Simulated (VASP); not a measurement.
Runs of VASP 6.6.1 on In2Sb. The typed cell holds 6 atoms: a = 5.380 Å, b = 5.235 Å, c = 6.769 Å, α = 89.28°, β = 91.89°, γ = 119.48°. 

```tsv
k mesh	gap on the mesh (eV)	pressure (GPa)	largest force (eV/Å)
1 × 1 × 1	0.23	10.4	(b)
2 × 2 × 2	none	-2.0	0.29
2 × 2 × 1	0.28	(a)	(c)
4 × 4 × 2	none	-1.3	0.29
```

Alike in all rows: task single point; level PBEsol; potentials or basis VASP PAW PBE potentials, release 64 (In_d, Sb); no spin polarisation; cell as given; cutoff (eV) 520; smearing gaussian 0.1 eV.

Task: Fill in the values left out.

Result: (a) -3.1; (b) 1.26; (c) 0.47.

Caveats: all runs use coarse meshes; the PAW data sets were made with another functional, which shifts forces and pressure a little; spin-orbit coupling is left out, which moves the levels of the heavy elements.

A k mesh can miss the band edges, and the runs leave out spin-orbit coupling on In, Sb.

A gap of «none» marks levels without a gap at the run's occupations.

Cost: 4 timed runs behind this (PBEsol single point; inputs of 6 atoms) needed 41 s to 3.8 min of wall time each, on one MPI rank of Intel Xeon 8259CL. Launch command of the longest: `mpirun -np 1 vasp_std > vasp.out`. The hosts were shared with other jobs, which can slow a run.
